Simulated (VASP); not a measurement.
Here is a VASP 6.6.1 calculation.

Contents of INCAR:

```
SYSTEM = Li4ZrO3
PREC = Accurate
ENCUT = 750
EDIFF = 1E-6
ISMEAR = 0
SIGMA = 0.15
LREAL = .False.
LASPH = .True.
NELM = 120
ALGO = Normal
ISIF = 2
LWAVE = .False.
LCHARG = .True.
GGA = PE
LELF = .True.
LVHAR = .True.
NBANDS = 31
GGA_COMPAT = .False.
```

File KPOINTS:

```
Automatic mesh
0
Gamma
  4 4 2
  0 0 0
```

The input POSCAR:

```
Li4ZrO3
1.0
    3.0648121312      0.0000000000      0.0000000000
    0.0000000000      3.0648121312      0.0000000000
    0.0000000000      0.0000000000      7.4418729210
Li Zr O
4 1 3
Direct
    0.0000000000      0.5000000000      0.1616787456
    0.5000000000      0.0000000000      0.1616787456
    0.0000000000      0.5000000000      0.8383212544
    0.5000000000      0.0000000000      0.8383212544
    0.5000000000      0.5000000000      0.5000000000
    0.5000000000      0.5000000000      0.0000000000
    0.0000000000      0.0000000000      0.3281403915
    0.0000000000      0.0000000000      0.6718596085
```

Potentials or basis: VASP PAW PBE potentials, release 64 (Li_sv, Zr_sv, O).

Command:

```sh
$ cat potpaw_PBE.64/Li_sv/POTCAR potpaw_PBE.64/Zr_sv/POTCAR potpaw_PBE.64/O/POTCAR > POTCAR
$ mpirun -np 1 vasp_std > vasp.out
```

(1) Predict the band gap on the k mesh.

(2) Predict the largest force.

(3) Estimate the pressure.

Results:

(1) zero (bands 21 and 22 overlap by 0.80 eV).

(2) 0.027 eV/Å.

(3) -0.6 GPa.

Caveat: the k points lie up to 0.51 Å⁻¹ apart, too coarse for converged energies and pressures of a metal.

The PBE single point behind this (8 atoms in its input) took 37 s of wall time on one MPI rank of Intel Xeon 8481C. The host was shared with other jobs, which can slow a run.
